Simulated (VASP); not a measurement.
Input of a VASP 6.6.1 run:

INCAR

```
  PREC = Accurate
  ENCUT = 500
  EDIFF = 1E-7
  ISMEAR = 0
  SIGMA = 0.01
  LREAL = F
  LASPH = T
  NELM = 120
  ALGO = Normal
  ISIF = 3
  LWAVE = F
  LCHARG = F
  GGA = CA
  IBRION = 2
  NSW = 80
  EDIFFG = -0.001
  PSTRESS = 250.0
  GGA_COMPAT = F
  NELMIN = 4
```

KPOINTS

```
regular mesh
0
Gamma
  10 10 10
```

The input POSCAR:

```
BAs
1.0
    0.0000000000      2.3660397161      2.3660397161
    2.3660397161      0.0000000000      2.3660397161
    2.3660397161      2.3660397161      0.0000000000
B As
1 1
Direct
    0.0000000000      0.0000000000      0.0000000000
    0.7500000000      0.7500000000      0.7500000000
```

Potentials or basis: VASP PAW LDA potentials, release 64 (B, As).

Launch:

```sh
$ cat potpaw_LDA.64/B/POTCAR potpaw_LDA.64/As/POTCAR > POTCAR
$ mpirun -np 1 vasp_std > vasp.out
```

Problem. Estimate the band gap on the k mesh.

Solution. 0.98 eV (least direct gap 3.47 eV).

Problem. What does it give for the relaxed volume?

Solution. 11.70 Å³/atom.

Problem. What does it give for the relaxed cell?

Solution. a = 3.211 Å, b = 3.211 Å, c = 3.211 Å, α = 60.00°, β = 60.00°, γ = 60.00°.

Problem. Predict the space group after relaxing (to 0.1 Å).

Solution. F-43m (No. 216).

Step by step:
```tsv
step	energy change (eV)	largest force (eV/Å)	pressure (GPa)	volume (Å³)
1	0.0000	0.0000	0.97	26.49
2	1.4427	0.0000	84.37	19.58
3	0.2061	0.0000	23.58	23.55
4	0.2238	0.0000	24.77	23.43
5	0.2330	0.0000	25.38	23.37
6	0.2200	0.0000	24.52	23.45
7	0.2272	0.0000	25.00	23.41
```

Caveat: the cell is relaxed towards a set pressure, so the run minimises the enthalpy, not the energy. Zero-point motion and thermal expansion aren't in these numbers.

The LDA cell relaxation behind this (2 atoms in its input) took 20 s on one MPI rank of Intel Xeon (Emerald Rapids). The host was shared, so the time is rough.
